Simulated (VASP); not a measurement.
# C in VASP: relaxation of the atoms with r2SCAN

Aim: the relaxation of the atoms of C with r2SCAN.

All numbers are computed with VASP 6.6.1; they aren't measurements. Logs are shortened: lines on timing, memory, paths and dates and some standing lists are left out, and cuts for length are marked.

### 1 The cell of the first run

The cell holds a slab with vacuum, 6 atoms: a = 2.517 Å, b = 3.560 Å, c = 18.517 Å, α = 90.00°, β = 90.00°, γ = 90.00°.

### 2 Relaxation of the atoms, r2SCAN

File POSCAR:

```
C
1.0
    2.5174486404      0.0000000000      0.0000000000
    0.0000000000      3.5602100098      0.0000000000
    0.0000000000      0.0000000000     18.5174000000
C
6
Direct
    0.7500000000      0.0976477650      0.4388261615
    0.2500000000      0.9023522350      0.4388261615
    0.2500000000      0.6099965083      0.4999999962
    0.7500000000      0.3900034917      0.4999999962
    0.7500000000      0.0976477678      0.5611738422
    0.2500000000      0.9023522322      0.5611738422
```

File INCAR.step1:

```
SYSTEM = C
  ALGO = Normal
  DIPOL = 0.5 0.5 0.500
  EDIFF = 1E-5
  EDIFFG = -0.01
  ENCUT = 580
  GGA = PE
  GGA_COMPAT = .FALSE.
  IBRION = 2
  IDIPOL = 3
  ISMEAR = -1
  LASPH = .TRUE.
  LCHARG = .FALSE.
  LDIPOL = .TRUE.
  LREAL = .FALSE.
  LWAVE = .TRUE.
  NELM = 120
  NELMDL = -8
  NELMIN = 4
  NSW = 100
  PREC = Accurate
  SIGMA = 0.02
```

File INCAR.step2:

```
SYSTEM = C
  ALGO = Normal
  DIPOL = 0.5 0.5 0.500
  EDIFF = 1E-7
  EDIFFG = -0.01
  ENCUT = 580
  GGA_COMPAT = .FALSE.
  IBRION = 2
  IDIPOL = 3
  ISIF = 2
  ISMEAR = -1
  ISTART = 1
  LASPH = .TRUE.
  LCHARG = .FALSE.
  LDIPOL = .TRUE.
  LMIXTAU = .TRUE.
  LREAL = .FALSE.
  LWAVE = .FALSE.
  METAGGA = R2SCAN
  NELM = 120
  NELMIN = 4
  NSW = 32
  PREC = Accurate
  SIGMA = 0.02
```

File KPOINTS:

```
k-points
0
G
  10 7 1
  0 0 0
```

Potentials or basis: VASP PAW PBE potentials, release 64 (C).

The run is started by

```bash
$ cat potpaw_PBE.64/C/POTCAR > POTCAR
$ cp INCAR.step1 INCAR
$ mpirun -np 1 vasp_std > vasp.out
$ cp INCAR.step2 INCAR
$ mpirun -np 1 vasp_std > vasp.out
```

OUTCAR:

```text
SYSTEM = C
   EDIFF = 1E-7
   EDIFFG = -0.01
   ENCUT = 580
   IBRION = 2
   ISIF = 2
   ISMEAR = -1
   ISTART = 1
   LASPH = .TRUE.
   LREAL = .FALSE.
   METAGGA = R2SCAN
   NELM = 120
   NELMIN = 4
   NSW = 32
   PREC = Accurate

 ion  position               nearest neighbor table
   1  0.750  0.098  0.439-   2 1.44   2 1.44   4 1.54
   2  0.250  0.902  0.439-   1 1.44   1 1.44   3 1.54
   3  0.250  0.610  0.500-   4 1.48   4 1.48   2 1.54   6 1.54
   4  0.750  0.390  0.500-   3 1.48   3 1.48   1 1.54   5 1.54
   5  0.750  0.098  0.561-   6 1.44   6 1.44   4 1.54
   6  0.250  0.902  0.561-   5 1.44   5 1.44   3 1.54

  LATTYP: Found a simple orthorhombic cell.
 ALAT       =     2.5174486404
 B/A-ratio  =     1.4142135624
 C/A-ratio  =     7.3556217604

  Lattice vectors:

 A1 = (   2.5174486404,   0.0000000000,   0.0000000000)
 A2 = (   0.0000000000,   3.5602100098,   0.0000000000)
 A3 = (   0.0000000000,   0.0000000000,  18.5174000000)

Analysis of symmetry for initial positions (statically):
=====================================================================
 Subroutine PRICEL returns:
 Original cell was already a primitive cell.

 Routine SETGRP: Setting up the symmetry group for a
 simple orthorhombic supercell.

 Subroutine GETGRP returns: Found  8 space group operations
 (whereof  4 operations were pure point group operations)
 out of a pool of  8 trial point group operations.

The static configuration has the point symmetry C_2h.
 The point group associated with its full space group is D_2h.

Analysis of symmetry for dynamics (positions and initial velocities):
=====================================================================
 Subroutine PRICEL returns:
 Original cell was already a primitive cell.

 Routine SETGRP: Setting up the symmetry group for a
 simple orthorhombic supercell.

 Subroutine GETGRP returns: Found  8 space group operations
 (whereof  4 operations were pure point group operations)
 out of a pool of  8 trial point group operations.

The dynamic configuration has the point symmetry C_2h.
 The point group associated with its full space group is D_2h.

 Subroutine INISYM returns: Found  8 space group operations
 (whereof  4 operations are pure point group operations),
 and found     1 'primitive' translations

----------------------------------------------------------------------------------------

                                     Primitive cell

  volume of cell :     165.9649

  direct lattice vectors                    reciprocal lattice vectors
     2.517448640  0.000000000  0.000000000     0.397227568  0.000000000  0.000000000
     0.000000000  3.560210010  0.000000000     0.000000000  0.280882307  0.000000000
     0.000000000  0.000000000 18.517400000     0.000000000  0.000000000  0.054003262

  length of vectors
     2.517448640  3.560210010 18.517400000     0.397227568  0.280882307  0.054003262

  position of ions in fractional coordinates (direct lattice)
     0.750000000  0.097647765  0.438826162
     0.250000000  0.902352235  0.438826162
     0.250000000  0.609996508  0.499999996
     0.750000000  0.390003492  0.499999996
     0.750000000  0.097647768  0.561173842
     0.250000000  0.902352232  0.561173842

  ion indices of the primitive-cell ions
   primitive index   ion index
                 1           1
                 2           2
                 3           3
                 4           4
                 5           5
                 6           6

----------------------------------------------------------------------------------------

 KPOINTS: k-points

Automatic generation of k-mesh.
 Grid dimensions read from file:
 generate k-points for:   10    7    1

 Generating k-lattice:

  Cartesian coordinates                     Fractional coordinates (reciprocal lattice)
     0.039722757  0.000000000  0.000000000     0.100000000  0.000000000  0.000000000
     0.000000000  0.040126044  0.000000000     0.000000000  0.142857143  0.000000000
     0.000000000  0.000000000  0.054003262     0.000000000  0.000000000  1.000000000

  Length of vectors
     0.039722757  0.040126044  0.054003262

  Shift w.r.t. Gamma in fractional coordinates (k-lattice)
     0.000000000  0.000000000  0.000000000

 Subroutine IBZKPT returns following result:
 ===========================================

 Found     24 irreducible k-points:

 Following reciprocal coordinates:
            Coordinates               Weight
  0.000000  0.000000  0.000000      1.000000
  0.100000  0.000000  0.000000      2.000000
  0.200000  0.000000  0.000000      2.000000
  0.300000  0.000000  0.000000      2.000000
  0.400000  0.000000  0.000000      2.000000
  0.500000  0.000000  0.000000      1.000000
[... 16 lines left out ...]
  0.400000  0.428571  0.000000      4.000000
  0.500000  0.428571  0.000000      2.000000
   k-points           NKPTS =     24   k-points in BZ     NKDIM =     24   number of bands    NBANDS=     16
   number of dos      NEDOS =    301   number of ions     NIONS =      6
   total plane-waves  NPLWV =  84000
   dimension x,y,z NGX =    20 NGY =   28 NGZ =  150
   dimension x,y,z NGXF=    40 NGYF=   56 NGZF=  300
   ions per type =               6
   NGX,Y,Z   is equivalent  to a cutoff of  13.21, 13.07, 13.47 a.u.
   NGXF,Y,Z  is equivalent  to a cutoff of  26.41, 26.15, 26.93 a.u.
 SYSTEM =  C
   PREC   = accura    normal or accurate (medium, high low for compatibility)
   ISTART =      1    job   : 0-new  1-cont  2-samecut
   ICHARG =      0    charge: 1-file 2-atom 10-const
   ISPIN  =      1    spin polarized calculation?
   LNONCOLLINEAR =      F non collinear calculations
   LSORBIT =      F    spin-orbit coupling
   LASPH  =      T    aspherical Exc in radial PAW
   ENCUT  =  580.0 eV  42.63 Ry    6.53 a.u.   4.94  6.99 36.36*2*pi/ulx,y,z
   NELM   =    120;   NELMIN=  4; NELMDL=  0     # of ELM steps
   EDIFF  = 0.1E-06   stopping-criterion for ELM
   LREAL  =      F    real-space projection
   EDIFFG = -.1E-01   stopping-criterion for IOM
   NSW    =     32    number of steps for IOM
   IBRION =      2    ionic relax: 0-MD 1-quasi-New 2-CG
   NFREE  =      1    steps in history (QN), initial steepest desc. (CG)
   ISIF   =      2    stress and relaxation
   ISYM   =      2    0-nonsym 1-usesym 2-fastsym
   POTIM  = 0.5000    time-step for ionic-motion
   TEBEG  =    0.0;   TEEND  =   0.0 temperature during run
   PSTRESS=    0.0 pullay stress
   NELECT =      24.0000    total number of electrons
   NUPDOWN=      -1.0000    fix difference up-down
   EMIN   =  10.00;   EMAX   =-10.00  energy-range for DOS
   EFERMI =   0.00;   METHOD = LEGACY
   ISMEAR =    -1;   SIGMA  =   0.02  broadening in eV -4-tet -1-fermi 0-gaus
   EFERMI_NEDOS =   21; number of points for ismear=-14 and -15
   IALGO  =     38    algorithm
   IMIX   =      4    mixing-type and parameters
     AMIX     =   0.40;   BMIX     =  1.00
     AMIX_MAG =   1.60;   BMIX_MAG =  1.00
  volume/ion in A,a.u.               =      27.66       186.66
  Fermi-wavevector in a.u.,A,eV,Ry     =   0.859290  1.623823 10.046264  0.738380
  Thomas-Fermi vector in A             =   1.976623
   LORBIT       =      0    0 simple, 1 ext, 2 COOP (PROOUT), +10 PAW based schemes
   METAGGA = R2SCAN    functional components
   LHFCALC =     F    Hartree Fock is set to
   AEXX    =    0.0000 exact exchange contribution
   IVDW    =     0    specifies the selected vdW correction
   LEPSILON=     F    determine dielectric tensor
   LRPA    =     F    only Hartree local field effects (RPA)
 conjugate gradient relaxation of ions
 non-spin polarized calculation
  energy-cutoff  :      580.00
  volume of cell :      165.96
 maximum number of plane-waves:      5332
 NGX is ok and might be reduce to    20

--------------------------------------- Ionic step        1  -------------------------------------------

 number of electron      24.0000003 magnetization

 Free energy of the ion-electron system (eV)
  ---------------------------------------------------
  ext. energy  EPLUGINS =         0.00000000
  ---------------------------------------------------
  free energy    TOTEN  =       -52.77610513 eV

  energy without entropy =      -52.77229912  energy(sigma->0) =      -52.77420212

------------------------ aborting loop because EDIFF is reached ----------------------------------------

  FORCE on cell =-STRESS in cart. coord.  units (eV):
  Direction    XX          YY          ZZ          XY          YZ          ZX
  --------------------------------------------------------------------------------------
  -------------------------------------------------------------------------------------
  Total       -3.3026871      9.0336150      0.0673512      0.0000000      0.0000000      0.0000000
  in kB      -31.8831899     87.2079179      0.6501896      0.0000000      0.0000000      0.0000000
  external PRESSURE =      18.6583058 kB  Pullay stress =       0.0000000 kB
[... 69 lines left out ...]
 number of electron      24.0000003 magnetization

------------------------ aborting loop because EDIFF is reached ----------------------------------------

 vacuum level on the upper side and lower side of the slab       (xc-potential included)         0.008         0.008

  FORCE on cell =-STRESS in cart. coord.  units (eV):
  Direction    XX          YY          ZZ          XY          YZ          ZX
  --------------------------------------------------------------------------------------
  -------------------------------------------------------------------------------------
  Total       -3.3504313      8.8320266     -0.0126347      0.0000000      0.0000000      0.0000000
  in kB      -32.3440987     85.2618413     -0.1219715      0.0000000      0.0000000      0.0000000
  external PRESSURE =      17.5985903 kB  Pullay stress =       0.0000000 kB
[... 109 lines left out ...]
 number of electron      24.0000003 magnetization

------------------------ aborting loop because EDIFF is reached ----------------------------------------

 vacuum level on the upper side and lower side of the slab       (xc-potential included)        -0.020        -0.020

  FORCE on cell =-STRESS in cart. coord.  units (eV):
  Direction    XX          YY          ZZ          XY          YZ          ZX
  --------------------------------------------------------------------------------------
  -------------------------------------------------------------------------------------
  Total       -3.3045197      8.6422756     -0.1493363      0.0000000      0.0000000      0.0000000
  in kB      -31.9008815     83.4300399     -1.4416500      0.0000000      0.0000000      0.0000000
  external PRESSURE =      16.6958362 kB  Pullay stress =       0.0000000 kB
[... 27 lines left out ...]
--------------------------------------- Ionic step        7  -------------------------------------------

 number of electron      24.0000003 magnetization

 dipolmoment           0.000000      0.000000      0.000000 electrons x Angstroem

 Free energy of the ion-electron system (eV)
  ---------------------------------------------------
  ext. energy  EPLUGINS =         0.00000000
  ---------------------------------------------------
  free energy    TOTEN  =       -52.77652602 eV

  energy without entropy =      -52.77281310  energy(sigma->0) =      -52.77466956

 E-fermi :  -2.7668     XC(G=0):  -3.7815

 val. band max:       -2.8989306699   @ k =   0.0000   0.4286   0.0000
 cond. band min:      -2.7571542002   @ k =   0.3000   0.2857   0.0000
 fundamental gap:      0.1417764697
 Fermi energy:        -2.7668421721

 k-point     1 :       0.0000    0.0000    0.0000
  band No.  band energies     occupation
      1     -24.7922      2.00000
      2     -19.9949      2.00000
      3     -16.8499      2.00000
      4     -15.4176      2.00000
      5     -10.6621      2.00000
      6      -9.9107      2.00000
[... 435 lines left out ...]
      5     -15.3062      2.00000
      6     -15.3062      2.00000
[... 8 lines left out ...]
     15       6.9120      0.00000
     16       6.9120      0.00000

------------------------ aborting loop because EDIFF is reached ----------------------------------------

 vacuum level on the upper side and lower side of the slab       (xc-potential included)        -0.000         0.000

  FORCE on cell =-STRESS in cart. coord.  units (eV):
  Direction    XX          YY          ZZ          XY          YZ          ZX
  --------------------------------------------------------------------------------------
  -------------------------------------------------------------------------------------
  Total       -3.3091726      8.6440387     -0.1362385      0.0000000      0.0000000      0.0000000
  in kB      -31.9457993     83.4470598     -1.3152075      0.0000000      0.0000000      0.0000000
  external PRESSURE =      16.7286843 kB  Pullay stress =       0.0000000 kB
[... 21 lines left out ...]
  FREE ENERGIE OF THE ION-ELECTRON SYSTEM (eV)
  ---------------------------------------------------
  free  energy   TOTEN  =       -52.7765260159 eV

  energy  without entropy=      -52.7728131026  energy(sigma->0) =      -52.77466956

 reached required accuracy - stopping structural energy minimisation

 vacuum level on the upper side and lower side of the slab         3.159         3.160
```

Run time: 56 min. Hardware: 1 thread of Intel Xeon 8259CL, shared host; peak memory 0.33 GiB.

Results:

```
Free energy               : -52.7765 eV
Energy gained by relaxing : 0.1 meV/atom
Ionic steps               : 7
Band gap on the k mesh    : zero (bands 12 and 13 overlap by 1.02 eV)
```

Step by step:
```
step  energy change (eV)  largest force (eV/Å)  pressure (GPa)
   1              0.0000                0.0544            1.87
   2             -0.0002                0.0586            1.73
   3             -0.0002                0.0460            1.76
   4             -0.0004                0.0138            1.70
   5             -0.0004                0.0151            1.68
   6             -0.0004                0.0157            1.67
   7             -0.0004                0.0007            1.67
```

Final structure:
```
C
1.0
     2.51745    0.00000    0.00000
     0.00000    3.56021    0.00000
     0.00000    0.00000   18.51740
C
6
Direct
  0.75000 0.09787 0.43860
  0.25000 0.90213 0.43860
  0.25000 0.61022 0.50000
  0.75000 0.38978 0.50000
  0.75000 0.09787 0.56140
  0.25000 0.90213 0.56140
```

Caveat: the PAW data sets were made with another functional, which shifts forces and pressure a little.

The gap in the log of VASP goes by the Fermi energy; the results here count the filled bands.